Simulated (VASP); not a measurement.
Cs, 2 atoms in the cell. The structure is cubic, space group Fd-3m (No. 227). The conventional cell has a = 7.160 Å, b = 7.160 Å, c = 7.160 Å, α = 90.00°, β = 90.00°, γ = 90.00°. Cs (site symmetry -43m) has 4 Cs at 3.10 Å within 4.1 Å. This isn't the form of Cs at room conditions, which is bcc.

| Property | Result |
| --- | --- |
| Program | VASP 6.6.1 |
| Task | single point |
| Functional | PBEsol |
| Potentials or basis | VASP PAW PBE potentials, release 64 (Cs_sv) |
| Cutoff | 520 eV |
| k mesh | 4 × 4 × 4 |
| Occupations | fermi-dirac, width 0.05 eV |
| Spin | no spin polarisation |
| Dipole correction | no |
| Further INCAR settings | ALGO = Normal; EDIFF = 1e-06; NBANDS = 16 |

Potentials or basis: VASP PAW PBE potentials, release 64 (Cs_sv).

Launch:

```sh
$ cat potpaw_PBE.64/Cs_sv/POTCAR > POTCAR
$ mpirun -np 1 vasp_std > vasp.out
```

Hardware: 1 thread of Intel(R) Xeon(R) 6975P-C (Granite Rapids), on a shared host.

**Question.** How long does it take, and how much memory?

**Answer.** Run time: 7.5 s on 1 thread of Intel(R) Xeon(R) 6975P-C (Granite Rapids), on a shared host, peak memory 0.23 GiB. Counts: scf iterations 11, k points 8.
